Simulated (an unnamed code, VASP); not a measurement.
## One calculation of Au, two programs

```xyz
2
Lattice="2.8769 0.0000 0.0000 -1.4384 2.4915 0.0000 0.0000 0.0000 4.8123" Properties=species:S:1:pos:R:3 pbc="T T T"
Au    0.0000    1.6610    1.2031
Au    1.4384    0.8305    3.6093
```

Alike in both runs: task single point; functional LDA; k mesh 14 × 14 × 8; occupations fermi-dirac, width 0.1 eV; no spin polarisation.

|  | VASP | unnamed code |
| --- | --- | --- |
| version | VASP 6.6.1 | unnamed code |
| potentials or method | VASP PAW LDA potentials, release 64 (Au), cutoff 520 eV | plane waves (420 eV) with PAW, scalar-relativistic |
| valence electrons in the cell | 22 | 38 |

The unnamed code gave:

| Quantity | Value |
| --- | --- |
| pressure (GPa) | -6.6 |
| traceless stress, the component that is largest in VASP (GPa) | 0.37 |

Problem. Which values does VASP return?

Solution. Pressure (GPa): -6.2; traceless stress, the component that is largest in VASP (GPa): 0.26.

LDA's correlation is that of Perdew and Zunger in VASP and of Perdew and Wang (1992) in the unnamed code. VASP's potentials hold 22 valence electrons a cell and the unnamed code's 38, so a difference there can come from the potentials and not from the codes.

Neither program's run includes spin-orbit coupling.

How long it took:

|  | VASP | unnamed code |
| --- | --- | --- |
| wall time | not given | 2.2 s |
| run on | 1 core | 2 threads |
| processor | Intel Xeon Platinum 8559C (Emerald Rapids) | Arm Neoverse V1 |
| launch command | `mpirun -np 1 vasp_std > vasp.out` | not recorded |

Each run was timed once on a host shared with other jobs, which can slow it. A run may also have computed things that aren't shown. The unnamed code was a development build. These times show the scale of the cost.
